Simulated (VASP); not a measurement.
Here is a VASP 6.6.1 calculation.

File INCAR:

```
PREC = Accurate
ENCUT = 520
EDIFF = 1E-7
ISMEAR = -1
SIGMA = 0.05
LREAL = False
LASPH = True
NELM = 100
ALGO = Normal
ISIF = 2
LWAVE = False
LCHARG = True
GGA = PE
LELF = True
LVHAR = True
NBANDS = 12
```

Contents of KPOINTS:

```
Automatic mesh
0
Gamma
  13 13 13
```

The input POSCAR:

```
Zr
1.0
    2.8710313215      0.0000000000      0.0000000000
    0.0000000000      2.8710313215      0.0000000000
    0.0000000000      0.0000000000      2.8710313215
Zr
1
Direct
    0.0000000000      0.0000000000      0.0000000000
```

Potentials or basis: VASP PAW PBE potentials, release 64 (Zr_sv).

The run is started by

```bash
$ cat potpaw_PBE.64/Zr_sv/POTCAR > POTCAR
$ mpirun -np 1 vasp_std > vasp.out
```

Task: What does it give for the band gap on the k mesh?

Result: Zero (band 6 reaches 9.27 eV, above the bottom of band 7 at 6.71 eV).

Task: Estimate the pressure.

Result: 3.9 GPa.

Cost: the PBE single point behind this took 16 s on one MPI rank of AMD EPYC 7R13 (Zen 3). The host was shared, so the time is rough.
